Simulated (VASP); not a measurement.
Input of a VASP 6.6.1 run:

INCAR

```
SYSTEM = H6C2O
PREC = Accurate ; ENCUT = 520
EDIFF = 1E-6 ; ISMEAR = 0
SIGMA = 0.01 ; LREAL = .FALSE.
LASPH = .TRUE. ; NELM = 120
ALGO = Normal ; ISIF = 2
LWAVE = .FALSE. ; LCHARG = .FALSE.
GGA = PE ; NBANDS = 20
GGA_COMPAT = .FALSE. ; NELMDL = -8
```

Contents of KPOINTS:

```
regular mesh
0
G
  1 1 1
  0 0 0
```

File POSCAR:

```
H6C2O
1.0
   14.0000000000      0.0000000000      0.0000000000
    0.0000000000     11.0000000000      0.0000000000
    0.0000000000      0.0000000000     11.0000000000
C O H
2 1 6
Direct
    0.5855560736      0.5214982365      0.4889283080
    0.4185101084      0.5139199934      0.4961400919
    0.4995778351      0.5400299231      0.4238281301
    0.5927138687      0.4260466885      0.5192773838
    0.5897093026      0.5810145618      0.5698290229
    0.6446753893      0.5434341280      0.4273607861
    0.4183392024      0.4181402752      0.5268181023
    0.3551788719      0.5302849514      0.4398515468
    0.4153464349      0.5731163512      0.5773467439
```

Potentials or basis: VASP PAW PBE potentials, release 64 (C, O, H).

The run is started by

```bash
$ cat potpaw_PBE.64/C/POTCAR potpaw_PBE.64/O/POTCAR potpaw_PBE.64/H/POTCAR > POTCAR
$ mpirun -np 1 vasp_gam > vasp.out
```

Problem. Predict the largest force.

Solution. 0.134 eV/Å.

Problem. What does it give for the gap between the frontier levels?

Solution. 5.23 eV.

Forces in eV/Å, atoms in the order of the input:
```
C    0.127 -0.010  0.041
C   -0.123 -0.019  0.049
O   -0.005  0.041 -0.125
H    0.005 -0.019  0.007
H    0.004  0.011  0.017
H    0.018  0.003 -0.007
H   -0.003 -0.019  0.007
H   -0.018  0.002 -0.006
H   -0.004  0.011  0.017
```

Cost: the PBE single point behind this (9 atoms in its input) took 5.5 min on one MPI rank of Intel Xeon 8481C. The host was shared with other jobs.
